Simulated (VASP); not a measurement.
CdTe:

```
Cd Te
1.0
     4.93963    0.00000    0.00000
    -2.46981    4.27784    0.00000
     0.00000    0.00000    6.62008
Cd Te
2 2
Direct
  0.33333 0.66667 0.25000
  0.66667 0.33333 0.75000
  0.66667 0.33333 0.25000
  0.33333 0.66667 0.75000
```

```yaml
Program: VASP 6.6.1
Task: relaxation of cell and atoms
Functional: LDA
Potentials_or_basis: VASP PAW LDA potentials, release 64 (Cd, Te)
Cutoff: 600 eV
k_mesh: 6 × 6 × 4
Occupations: fermi-dirac, width 0.02 eV
Spin: no spin polarisation
```

At the start: pressure -3.5 GPa; volume 34.97 Å³/atom.

Task: Where does the relaxation end?

Result: Over 10 steps the energy falls by 37.0 meV/atom and the volume is 31.79 Å³/atom (-9.1 %); space group P6_3/mmc (No. 194, to 0.1 Å) before and after.

The path:
```
step  energy change (eV)  largest force (eV/Å)  pressure (GPa)  volume (Å³)
   1              0.0000                0.0000           -3.48       139.89
   2             -0.1281                0.0000            1.20       125.07
   3             -0.1399                0.0000           -0.04       128.12
   4             -0.1444                0.0000           -0.01       127.74
   5             -0.1476                0.0000            0.03       127.17
   6             -0.1478                0.0000            0.09       126.97
   7             -0.1478                0.0000            0.05       127.02
   8             -0.1478                0.0000            0.07       127.00
   9             -0.1478                0.0000           -0.04       127.35
  10             -0.1478                0.0000           -0.01       127.15
```

Final structure:
```yaml
crystal:
  lattice:
    - [4.82175, 0.00000, 0.00000]
    - [-2.41088, 4.17576, 0.00000]
    - [0.00000, 0.00000, 6.31486]
  atoms:
    - { symbol: Cd, position: [0.33333, 0.66667, 0.25000] }
    - { symbol: Cd, position: [0.66667, 0.33333, 0.75000] }
    - { symbol: Te, position: [0.66667, 0.33333, 0.25000] }
    - { symbol: Te, position: [0.33333, 0.66667, 0.75000] }
```

Run time: the LDA cell relaxation behind this (4 atoms in its input) needed 11 min (wall time) on one MPI rank of Intel Xeon 8259CL. Launch command: `mpirun -np 1 vasp_std > vasp.out`. The host was shared, so the time is rough.
